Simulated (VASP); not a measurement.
Write the native input for VASP 6.6.1 that does the following.

| Quantity | Value |
| --- | --- |
| Task | single point |
| Functional | LDA |
| Potentials or basis | VASP PAW LDA potentials, release 64 (Mg) |
| Cutoff | 520 eV |
| k mesh | 10 × 10 × 8 |
| Occupations | methfessel-paxton, width 0.1 eV |
| Spin | no spin polarisation |
| Dipole correction | no |
| k mesh for the DOS | 15 × 15 × 12 |
| Occupations for the DOS | tetrahedron |
| Further INCAR settings | ALGO = Normal; EDIFF = 1e-06; NBANDS = 7 |

Crystal: Mg.

```
Mg
1.0
     3.05030    0.00000    0.00000
    -1.52515    2.64164    0.00000
     0.00000    0.00000    3.04484
Mg
1
Direct
  0.00000 0.00000 0.00000
```

This isn't the form of Mg at room conditions, which is hcp.

One way to write it, as run:

POSCAR

```
Mg
1.0
    3.0502998000      0.0000000000      0.0000000000
   -1.5251499000      2.6416371200      0.0000000000
    0.0000000000      0.0000000000      3.0448375700
Mg
1
Direct
    0.0000000000      0.0000000000      0.0000000000
```

INCAR.step1

```
SYSTEM = Mg
PREC = Accurate
ENCUT = 520
EDIFF = 1E-6
ISMEAR = 1
SIGMA = 0.1
LREAL = .False.
LASPH = .True.
NELM = 120
ALGO = Normal
ISIF = 2
LWAVE = .False.
LCHARG = .True.
NBANDS = 7
GGA_COMPAT = .False.
NEDOS = 2001
LORBIT = 11
```

KPOINTS.step1

```
regular mesh
0
Gamma
  10 10 8
  0 0 0
```

INCAR.step2

```
SYSTEM = Mg
PREC = Accurate
ENCUT = 520
EDIFF = 1E-6
ISMEAR = -5
SIGMA = 0.1
LREAL = .False.
LASPH = .True.
NELM = 120
ALGO = Normal
ISIF = 2
LWAVE = .False.
LCHARG = .False.
LORBIT = 10
NBANDS = 7
NEDOS = 2001
ICHARG = 11
GGA_COMPAT = .False.
```

KPOINTS.step2

```
regular mesh
0
Gamma
  15 15 12
  0 0 0
```

Potentials or basis: VASP PAW LDA potentials, release 64 (Mg).

Run with:

```bash
$ cat potpaw_LDA.64/Mg/POTCAR > POTCAR
$ cp INCAR.step1 INCAR
$ cp KPOINTS.step1 KPOINTS
$ mpirun -np 1 vasp_std > vasp.out
$ cp INCAR.step2 INCAR
$ cp KPOINTS.step2 KPOINTS
$ mpirun -np 1 vasp_std > vasp.out
```

Results of the run:

The valence electrons inside the program's atomic spheres are Mg 0.37.

It took 11 s on 1 thread of Intel Xeon 8259CL, with other jobs on the host, peak memory 0.15 GiB.
